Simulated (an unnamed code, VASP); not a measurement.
# One calculation of MgO, two programs

```
Mg O
1.0
     3.48410    0.00000    0.00000
    -1.74205    3.01732    0.00000
     0.00000    0.00000    4.18569
Mg O
2 2
Cartesian
  1.7421 1.0058 3.1393
  0.0000 2.0115 1.0464
  1.7421 0.7433 1.0464
  0.0000 1.7490 3.1393
```

Change from the starting cell: all O atoms moved +0.263 Å, as atom 3 towards its neighbour atom 2 (Mg) at 2.012 Å.

Alike in both runs: task single point; functional r2SCAN; k mesh 6 × 6 × 6; occupations gaussian, width 0.05 eV; no spin polarisation.

|  | VASP | unnamed code |
| --- | --- | --- |
| version | VASP 6.6.1 | unnamed code |
| potentials or method | VASP PAW PBE potentials, release 64 (Mg_sv, O) | scalar-relativistic, plane waves, PAW |
| plane-wave cutoff (eV) | 920 | 500 |
| valence electrons in the cell | 32 | 32 |

```tsv
	VASP	unnamed code	unnamed code less VASP
gap on the k mesh at the Fermi level (eV)	4.04	4.03	-0.007
least direct gap on the mesh (eV)	4.04	4.03	-0.007
pressure (GPa)	7.1	6.5	-0.67
traceless stress, the component that is largest in VASP (GPa)	8.59	8.36	-0.235
rms of the force components (eV/Å)	1.844	1.799	-0.0448
```

VASP's potentials were made for PBE, not for r2SCAN. Atom by atom the forces differ by 0.045 eV/Å (rms over components). With one functional, cell and mesh, what is left measures potentials, basis and numerics.

Time and hardware:

- unnamed code: 8.9 s of wall time on 1 thread of an Arm Neoverse V2, started by `dft run input.yaml --threads 1 --pin off --max-ram 2560MiB --backend cpu --events-out ev --progress --plain --runs-dir out`.

Each time is that of a single run on a host shared with other jobs, which can slow it. A run may also have computed things that aren't shown. The unnamed code was a development build.
